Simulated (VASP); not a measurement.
# Ca (Fm-3m) in VASP: notebook

Runs on Ca. Level: LDA. Tasks: single point.

Everything below comes from runs of VASP 6.6.1. Logs are shortened: lines on timing, memory, paths and dates and some standing lists are left out, and cuts for length are marked.

## Step 1: The cell of the first run

Symmetry: Fm-3m, No. 225, cubic system. The conventional cell has a = 4.247 Å, b = 4.247 Å, c = 4.247 Å, α = 90.00°, β = 90.00°, γ = 90.00°. Ca (site symmetry m-3m) has 12 Ca at 3.00 Å within 4.0 Å.

## Step 2: Single point, LDA

INCAR

```
SYSTEM = Ca
PREC = Accurate
ENCUT = 500
EDIFF = 1E-6
ISMEAR = -1
SIGMA = 0.05
LREAL = .False.
LASPH = .True.
NELM = 120
ALGO = Normal
ISIF = 2
LWAVE = .False.
LCHARG = .False.
NBANDS = 11
GGA_COMPAT = .False.
```

KPOINTS

```
Automatic mesh
0
Gamma
  16 16 16
  0 0 0
```

POSCAR

```
Ca
1.0
    0.0000000000      2.1233535156      2.1233535156
    2.1233535156      0.0000000000      2.1233535156
    2.1233535156      2.1233535156      0.0000000000
Ca
1
Direct
    0.0000000000      0.0000000000      0.0000000000
```

Potentials or basis: VASP PAW LDA potentials, release 64 (Ca_sv).

Command:

```
cat potpaw_LDA.64/Ca_sv/POTCAR > POTCAR
mpirun -np 1 vasp_std > vasp.out
```

OUTCAR:

```text
SYSTEM = Ca
   PREC = Accurate
   ENCUT = 500
   EDIFF = 1E-6
   ISMEAR = -1
   LREAL = .False.
   LASPH = .True.
   NELM = 120
   ISIF = 2

 ion  position               nearest neighbor table
   1  0.000  0.000  0.000-

  LATTYP: Found a face centered cubic cell.
 ALAT       =     4.2467070312

  Lattice vectors:

 A1 = (   0.0000000000,   2.1233535156,   2.1233535156)
 A2 = (   2.1233535156,   0.0000000000,   2.1233535156)
 A3 = (   2.1233535156,   2.1233535156,   0.0000000000)

Analysis of symmetry for initial positions (statically):
=====================================================================
 Subroutine PRICEL returns:
 Original cell was already a primitive cell.

 Routine SETGRP: Setting up the symmetry group for a
 face centered cubic supercell.

 Subroutine GETGRP returns: Found 48 space group operations
 (whereof 48 operations were pure point group operations)
 out of a pool of 48 trial point group operations.

The static configuration has the point symmetry O_h .

Analysis of symmetry for dynamics (positions and initial velocities):
=====================================================================
 Subroutine PRICEL returns:
 Original cell was already a primitive cell.

 Routine SETGRP: Setting up the symmetry group for a
 face centered cubic supercell.

 Subroutine GETGRP returns: Found 48 space group operations
 (whereof 48 operations were pure point group operations)
 out of a pool of 48 trial point group operations.

The dynamic configuration has the point symmetry O_h .

 Subroutine INISYM returns: Found 48 space group operations
 (whereof 48 operations are pure point group operations),
 and found     1 'primitive' translations

----------------------------------------------------------------------------------------

                                     Primitive cell

  volume of cell :      19.1468

  direct lattice vectors                    reciprocal lattice vectors
     0.000000000  2.123353516  2.123353516    -0.235476569  0.235476569  0.235476569
     2.123353516  0.000000000  2.123353516     0.235476569 -0.235476569  0.235476569
     2.123353516  2.123353516  0.000000000     0.235476569  0.235476569 -0.235476569

  length of vectors
     3.002875339  3.002875339  3.002875339     0.407857381  0.407857381  0.407857381

  position of ions in fractional coordinates (direct lattice)
     0.000000000  0.000000000  0.000000000

  ion indices of the primitive-cell ions
   primitive index   ion index
                 1           1

----------------------------------------------------------------------------------------

 KPOINTS: Automatic mesh

Automatic generation of k-mesh.
 Grid dimensions read from file:
 generate k-points for:   16   16   16

 Generating k-lattice:

  Cartesian coordinates                     Fractional coordinates (reciprocal lattice)
    -0.014717286  0.014717286  0.014717286     0.062500000  0.000000000  0.000000000
     0.014717286 -0.014717286  0.014717286     0.000000000  0.062500000  0.000000000
     0.014717286  0.014717286 -0.014717286     0.000000000  0.000000000  0.062500000

  Length of vectors
     0.025491086  0.025491086  0.025491086

  Shift w.r.t. Gamma in fractional coordinates (k-lattice)
     0.000000000  0.000000000  0.000000000

 Subroutine IBZKPT returns following result:
 ===========================================

 Found    145 irreducible k-points:

 Following reciprocal coordinates:
            Coordinates               Weight
  0.000000  0.000000  0.000000      1.000000
  0.062500  0.000000  0.000000      8.000000
  0.125000  0.000000  0.000000      8.000000
  0.187500  0.000000  0.000000      8.000000
  0.250000  0.000000  0.000000      8.000000
  0.312500  0.000000  0.000000      8.000000
[... 16 lines left out ...]
 -0.125000  0.062500  0.000000     24.000000
 -0.062500  0.062500  0.000000     12.000000
 [... further k-points ...]
   k-points           NKPTS =    145   k-points in BZ     NKDIM =    145   number of bands    NBANDS=     11
   number of dos      NEDOS =    301   number of ions     NIONS =      1
   total plane-waves  NPLWV =  13824
   dimension x,y,z NGX =    24 NGY =   24 NGZ =   24
   dimension x,y,z NGXF=    48 NGYF=   48 NGZF=   48
   ions per type =               1
   NGX,Y,Z   is equivalent  to a cutoff of  13.29, 13.29, 13.29 a.u.
   NGXF,Y,Z  is equivalent  to a cutoff of  26.57, 26.57, 26.57 a.u.
 SYSTEM =  Ca
   PREC   = accura    normal or accurate (medium, high low for compatibility)
   ISTART =      0    job   : 0-new  1-cont  2-samecut
   ICHARG =      2    charge: 1-file 2-atom 10-const
   ISPIN  =      1    spin polarized calculation?
   LNONCOLLINEAR =      F non collinear calculations
   LSORBIT =      F    spin-orbit coupling
   LASPH  =      T    aspherical Exc in radial PAW
   ENCUT  =  500.0 eV  36.75 Ry    6.06 a.u.   5.47  5.47  5.47*2*pi/ulx,y,z
   NELM   =    120;   NELMIN=  2; NELMDL= -5     # of ELM steps
   EDIFF  = 0.1E-05   stopping-criterion for ELM
   LREAL  =      F    real-space projection
   EDIFFG = 0.1E-04   stopping-criterion for IOM
   NSW    =      0    number of steps for IOM
   IBRION =     -1    ionic relax: 0-MD 1-quasi-New 2-CG
   NFREE  =      0    steps in history (QN), initial steepest desc. (CG)
   ISIF   =      2    stress and relaxation
   ISYM   =      2    0-nonsym 1-usesym 2-fastsym
   POTIM  = 0.5000    time-step for ionic-motion
   TEBEG  =    0.0;   TEEND  =   0.0 temperature during run
   PSTRESS=    0.0 pullay stress
   NELECT =      10.0000    total number of electrons
   NUPDOWN=      -1.0000    fix difference up-down
   EMIN   =  10.00;   EMAX   =-10.00  energy-range for DOS
   EFERMI =   0.00;   METHOD = LEGACY
   ISMEAR =    -1;   SIGMA  =   0.05  broadening in eV -4-tet -1-fermi 0-gaus
   EFERMI_NEDOS =   21; number of points for ismear=-14 and -15
   IALGO  =     38    algorithm
   IMIX   =      4    mixing-type and parameters
     AMIX     =   0.40;   BMIX     =  1.00
     AMIX_MAG =   1.60;   BMIX_MAG =  1.00
  volume/ion in A,a.u.               =      19.15       129.21
  Fermi-wavevector in a.u.,A,eV,Ry     =   1.318386  2.491388 23.648847  1.738141
  Thomas-Fermi vector in A             =   2.448359
   LORBIT       =      0    0 simple, 1 ext, 2 COOP (PROOUT), +10 PAW based schemes
   GGA     = CA    functional components
   LHFCALC =     F    Hartree Fock is set to
   AEXX    =    0.0000 exact exchange contribution
   IVDW    =     0    specifies the selected vdW correction
   LEPSILON=     F    determine dielectric tensor
   LRPA    =     F    only Hartree local field effects (RPA)
 non-spin polarized calculation
  energy-cutoff  :      500.00
  volume of cell :       19.15
 maximum number of plane-waves:       531
 NGX is ok and might be reduce to    24

 number of electron      10.0000000 magnetization

 number of electron       9.9999999 magnetization

 Free energy of the ion-electron system (eV)
  ---------------------------------------------------
  ext. energy  EPLUGINS =         0.00000000
  ---------------------------------------------------
  free energy    TOTEN  =        -0.84079344 eV

  energy without entropy =       -0.83261080  energy(sigma->0) =       -0.83670212

 E-fermi :   5.8862     XC(G=0): -10.9896

 val. band max:        5.8828731070   @ k =  -0.3750   0.5000   0.1250
 cond. band min:       5.8999520670   @ k =  -0.3750   0.3125   0.1250
 fundamental gap:      0.0170789600
 Fermi energy:         5.8862155339

 k-point     1 :       0.0000    0.0000    0.0000
  band No.  band energies     occupation
      1     -34.3638      2.00000
      2     -14.7730      2.00000
      3     -14.7730      2.00000
      4     -14.7730      2.00000
      5       1.3488      2.00000
      6       9.0676      0.00000
      7       9.0676      0.00000
      8       9.0676      0.00000
      9      11.6167      0.00000
     10      11.6167      0.00000
     11      19.2862      0.00000

 k-point     2 :       0.0625    0.0000    0.0000
  band No.  band energies     occupation
      1     -34.3500      2.00000
      2     -14.8471      2.00000
      3     -14.7809      2.00000
      4     -14.7809      2.00000
      5       1.4969      2.00000
      6       8.9217      0.00000
      7       9.1312      0.00000
      8       9.1312      0.00000
      9      11.5500      0.00000
     10      11.5500      0.00000
     11      19.5666      0.00000

 k-point     3 :       0.1250    0.0000    0.0000
  band No.  band energies     occupation
      1     -34.3104      2.00000
      2     -15.0543      2.00000
      3     -14.8032      2.00000
      4     -14.8032      2.00000
      5       1.9175      2.00000
      6       8.5529      0.00000
      7       9.2875      0.00000
      8       9.2875      0.00000
      9      11.4085      0.00000
     10      11.4085      0.00000
     11      20.2755      0.00000

 k-point     4 :       0.1875    0.0000    0.0000
  band No.  band energies     occupation
      1     -34.2504      2.00000
      2     -15.3538      2.00000
      3     -14.8364      2.00000
      4     -14.8364      2.00000
      5       2.5411      2.00000
      6       8.1126      0.00000
      7       9.4191      0.00000
      8       9.4191      0.00000
      9      11.3622      0.00000
     10      11.3622      0.00000
     11      20.3041      0.00000
[... 239 lines left out ...]
 k-point    22 :      -0.1875    0.0625    0.0000
  band No.  band energies     occupation
      1     -34.2172      2.00000
      2     -15.4788      2.00000
      3     -14.9154      2.00000
      4     -14.8297      2.00000
      5       2.8879      2.00000
      6       7.8974      0.00000
      7       9.3628      0.00000
      8       9.5436      0.00000
      9      10.9710      0.00000
     10      11.8148      0.00000
     11      20.1358      0.00000

 k-point    23 :      -0.1250    0.0625    0.0000
  band No.  band energies     occupation
      1     -34.2812      2.00000
      2     -15.1753      2.00000
      3     -14.8674      2.00000
      4     -14.7992      2.00000
      5       2.2262      2.00000
      6       8.3025      0.00000
      7       9.3642      0.00000
      8       9.4186      0.00000
      9      11.0394      0.00000
     10      11.6311      0.00000
     11      20.7411      0.00000

 k-point    24 :      -0.0625    0.0625    0.0000
  band No.  band energies     occupation
      1     -34.3275      2.00000
      2     -14.9506      2.00000
      3     -14.8200      2.00000
      4     -14.7820      2.00000
      5       1.7358      2.00000
      6       8.6917      0.00000
      7       9.2268      0.00000
      8       9.2425      0.00000
      9      11.3063      0.00000
     10      11.6027      0.00000
     11      19.9988      0.00000

 [... further k-points ...]

------------------------ aborting loop because EDIFF is reached ----------------------------------------

  FORCE on cell =-STRESS in cart. coord.  units (eV):
  Direction    XX          YY          ZZ          XY          YZ          ZX
  --------------------------------------------------------------------------------------
  -------------------------------------------------------------------------------------
  Total        4.1933401      4.1933401      4.1933401      0.0000000      0.0000000     -0.0000000
  in kB      350.8922370    350.8922370    350.8922370      0.0000000      0.0000000     -0.0000000
  external PRESSURE =     350.8922370 kB  Pullay stress =       0.0000000 kB

 VOLUME and BASIS-vectors are now :
 -----------------------------------------------------------------------------
  energy-cutoff  :      500.00
  volume of cell :       19.15
      direct lattice vectors                 reciprocal lattice vectors
     0.000000000  2.123353516  2.123353516    -0.235476569  0.235476569  0.235476569
     2.123353516  0.000000000  2.123353516     0.235476569 -0.235476569  0.235476569
     2.123353516  2.123353516  0.000000000     0.235476569  0.235476569 -0.235476569

 POSITION                                       TOTAL-FORCE (eV/Angst)
 -----------------------------------------------------------------------------------
      0.00000      0.00000      0.00000         0.000000      0.000000     -0.000000
 -----------------------------------------------------------------------------------
    total drift:                               -0.000000      0.000000     -0.000000

  FREE ENERGIE OF THE ION-ELECTRON SYSTEM (eV)
  ---------------------------------------------------
  free  energy   TOTEN  =        -0.8407934430 eV

  energy  without entropy=       -0.8326107968  energy(sigma->0) =       -0.83670212
```

Run time: 20 s. Hardware: 1 thread of Intel Xeon (Emerald Rapids), shared host; peak memory 0.15 GiB.

Results:

- Free energy: -0.8408 eV
- Pressure: 35.1 GPa
- Band gap on the k mesh: zero (bands 5 and 6 overlap by 0.84 eV)

Caveat: the cell stands under pressure.

## Step 3: Single point, LDA

This run uses another cell than the first one, of 38.08 Å³/atom.

INCAR

```
PREC     = Accurate       # precision mode
ENCUT    = 500            # plane-wave cutoff, eV
EDIFF    = 1E-6           # SCF threshold, eV
ISMEAR   = -1             # smearing method
SIGMA    = 0.05           # smearing width, eV
LREAL    = False          # projectors in reciprocal space
LASPH    = True           # aspherical terms in the spheres
NELM     = 120            # most SCF steps
ALGO     = Normal         # electronic algorithm
ISIF     = 2              # what is computed and relaxed
LWAVE    = False          # write WAVECAR
LCHARG   = True           # write CHGCAR
LELF     = True           # ELF
LVHAR    = True         
NBANDS   = 11             # bands
GGA_COMPAT= False
```

KPOINTS

```
Automatic mesh
0
Gamma
  13 13 13
```

POSCAR

```
Ca
1.0
    0.0000000000      2.6701581048      2.6701581048
    2.6701581048      0.0000000000      2.6701581048
    2.6701581048      2.6701581048      0.0000000000
Ca
1
Direct
    0.0000000000      0.0000000000      0.0000000000
```

Potentials or basis: VASP PAW LDA potentials, release 64 (Ca_sv).

Command:

```
cat potpaw_LDA.64/Ca_sv/POTCAR > POTCAR
mpirun -np 1 vasp_std > vasp.out
```

It took 29 s on 1 thread of Intel Xeon 8481C, shared host; peak memory 0.16 GiB.

Results (log left out):

| Quantity | Value |
| --- | --- |
| Free energy | -2.2104 eV |
| Pressure | 0.0 GPa |
| Band gap on the k mesh | zero (bands 5 and 6 overlap by 0.07 eV) |

Levels at points of the mesh, in eV from the Fermi level:
```csv
k point,band 1,band 2,band 3,band 4,band 5,band 6,band 7,band 8,band 9,band 10
"(0.00, 0.00, 0.00)",-41.34,-22.53,-22.53,-22.53,-4.21,2.33,2.33,2.33,3.54,3.54
```
